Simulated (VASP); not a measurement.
A run of VASP 6.6.1 is set up as follows.

File INCAR:

```
  ALGO = Normal
  DIPOL = 0.5 0.5 0.660
  EDIFF = 1E-6
  ENCUT = 420
  GGA = PS
  GGA_COMPAT = False
  IDIPOL = 3
  ISIF = 2
  ISMEAR = 0
  LASPH = True
  LCHARG = False
  LDIPOL = True
  LREAL = False
  LWAVE = False
  NBANDS = 11
  NELM = 120
  NELMDL = -8
  PREC = Accurate
  SIGMA = 0.04
```

File KPOINTS:

```
k-points
0
Gamma
  12 12 1
```

Contents of POSCAR:

```
BAs
1.0
    3.3303547932      0.0000000000      0.0000000000
   -1.6651773966      2.8841718545      0.0000000000
    0.0000000000      0.0000000000     21.5600000000
B As
1 1
Direct
    0.3333333333      0.6666666667      0.6600357850
    0.0000000000      0.0000000000      0.6589877998
```

Potentials or basis: VASP PAW PBE potentials, release 64 (B, As).

The run is started by

```console
$ cat potpaw_PBE.64/B/POTCAR potpaw_PBE.64/As/POTCAR > POTCAR
$ mpirun -np 1 vasp_std > vasp.out
```

(1) Predict the largest force.

(2) What does it give for the band gap on the k mesh?

Results:

(1) 0.026 eV/Å.

(2) 0.71 eV.

Caveat: semilocal functionals underestimate gaps, and a narrow one can read as zero; the PAW data sets were made with another functional, which shifts forces and pressure a little.

The PBEsol single point behind this (2 atoms in its input) took 64 s of wall time on one MPI rank of Intel Xeon 8481C. The host was shared with other jobs.
